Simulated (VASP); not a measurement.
A run of VASP 6.6.1 is set up as follows.

INCAR

```
PREC = Accurate ; ENCUT = 600
EDIFF = 1E-6 ; ISMEAR = 0
SIGMA = 0.05 ; LREAL = F
LASPH = T ; NELM = 120
ALGO = Normal ; ISIF = 2
LWAVE = F ; LCHARG = F
GGA = CA ; NBANDS = 25
GGA_COMPAT = F
```

Contents of KPOINTS:

```
regular mesh
0
Gamma
  6 6 6
```

The input POSCAR:

```
SiO2
1.0
   -2.4624995674      2.4624995674      3.6436692979
    2.4624995674     -2.4624995674      3.6436692979
    2.4624995674      2.4624995674     -3.6436692979
Si O
2 4
Direct
    0.0000708173      0.0147898814      0.0156969342
    0.7500708173      0.2647898814      0.5156969342
    0.9743477967      0.6397898814      0.8649739136
    0.3750708173      0.2390668608      0.3649739136
    0.7757938379      0.1397898814      0.1664199548
    0.8746459134     -0.0482263862      0.5722383494
```

Potentials or basis: VASP PAW LDA potentials, release 64 (Si, O).

Launch:

```bash
$ cat potpaw_LDA.64/Si/POTCAR potpaw_LDA.64/O/POTCAR > POTCAR
$ mpirun -np 1 vasp_std > vasp.out
```

Estimate the band gap on the k mesh.

4.77 eV.

Estimate the largest force.

4.995 eV/Å.

Stress tensor (GPa, compression positive):
```
-9.90 -0.30  0.31
-0.30 -8.04  4.59
 0.31  4.59 -4.41
```

Caveat: the cell differs from its parent crystal (atom 6 moved 0.45 Å); the stress differs along the axes, from -10 to -4 GPa; forces of over 1 eV/Å act on the atoms, so gaps and moduli don't describe the material at rest. A k mesh can miss the band edges.

The LDA single point behind this (6 atoms in its input) took 11 min of wall time on one MPI rank of virtual AMD Turin. The host was shared with other jobs, which can slow a run.
